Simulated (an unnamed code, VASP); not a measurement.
**Ti: VASP beside the unnamed code**

```
Ti
1.0
     3.07210    0.00000    0.00000
    -1.53605    2.66052    0.00000
     0.00000    0.00000    4.63842
Ti
2
Cartesian
  0.0000 1.7737 1.1596
  1.5361 0.8868 3.4788
```

Alike in both runs: task single point; functional r2SCAN; k mesh 18 × 18 × 10; no spin polarisation.

|  | VASP | unnamed code |
| --- | --- | --- |
| version | VASP 6.6.1 | unnamed code |
| potentials or method | VASP PAW PBE potentials, release 64 (Ti_sv) | scalar-relativistic, plane waves, PAW |
| plane-wave cutoff (eV) | 520 | 520 |
| occupations | methfessel-paxton of order 1, width 0.05 eV | cold, width 0.05 eV |
| valence electrons in the cell | 24 | 24 |

```csv
,VASP,unnamed code,unnamed code less VASP
gap on the k mesh at the Fermi level (eV),none,none,-
pressure (GPa),-8.8,-9.1,-0.29
"traceless stress, the component that is largest in VASP (GPa)",3.29,3.29,+0.003
```

VASP's potentials were made for PBE, not for r2SCAN. A gap of «none» marks a metal or a gap that the smearing closes.

How long it took:

|  | VASP | unnamed code |
| --- | --- | --- |
| wall time | not given | 12 s |
| run on | 1 core | 1 thread |
| processor | Intel Xeon Platinum 8488C (Sapphire Rapids) | Arm Neoverse V2 |
| launch command | `mpirun -np 1 vasp_std > vasp.out` | `dft run input.yaml --threads 1 --pin off --max-ram 2048MiB --backend cpu --events-out ev --progress --plain --runs-dir out` |

Each run was timed once on a shared host, so it is rough. A run may also have computed things that aren't shown. The unnamed code was a development build. These times show the scale of the cost.
